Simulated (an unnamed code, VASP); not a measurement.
## Two plane-wave programs on NbSnSe4

```
Nb Sn Se
1.0
     4.57828   -4.53057    0.00000
     4.57828    4.53057    0.00000
     0.00000    0.00000    3.90891
Nb Sn Se
1 1 4
Direct
  0.50000 0.50000 0.50000
  0.00000 0.00000 0.00000
  0.68770 0.68770 0.00000
  0.78320 0.21680 0.50000
  0.21680 0.78320 0.50000
  0.31230 0.31230 0.00000
```

Change from the starting cell: species swapped into the AlSbO4 type (Cmmm, No. 65).

Alike in both runs: functional PBE; k mesh 2 × 2 × 3; occupations gaussian, width 0.15 eV; no spin polarisation.

The unnamed code relaxed the structure, and its values are those at the end. VASP's run is a single point on that final structure, the one shown.

|  | VASP | unnamed code |
| --- | --- | --- |
| version | VASP 6.6.1 | unnamed code |
| potentials or method | VASP PAW PBE potentials, release 64 (Nb_sv, Sn_d, Se), cutoff 500 eV | scalar-relativistic, plane waves, PAW |
| valence electrons in the cell | 51 | 91 |

|  | VASP | unnamed code | unnamed code less VASP |
| --- | --- | --- | --- |
| gap on the k mesh at the Fermi level (eV) | none | none | - |
| pressure (GPa) | 0.0 | 0.1 | +0.01 |
| rms of the force components (eV/Å) | 0.003 | 0.005 | +0.0017 |

A gap of «none» marks a metal or a gap that the smearing closes. VASP's potentials hold 51 valence electrons a cell and the unnamed code's 91, so a difference there can come from the potentials and not from the codes.

The k mesh is coarse, so the values compare programs but aren't converged.

Run times:

|  | unnamed code | VASP |
| --- | --- | --- |
| wall time | 30 s | not given |
| run on | 1 thread | 1 core |
| processor | Arm Neoverse V1 | Intel Xeon 6975P-C |
| launch command | `dft run input.yaml --threads 1 --pin off --max-ram 2560MiB --backend cpu --events-out ev --progress --plain --runs-dir out` | `mpirun -np 1 vasp_std > vasp.out` |

Each time is that of a single run on a host shared with other jobs, which can slow it. The unnamed code's time covers its whole relaxation, of 8 steps. The unnamed code was a development build. These times show the scale of the cost.
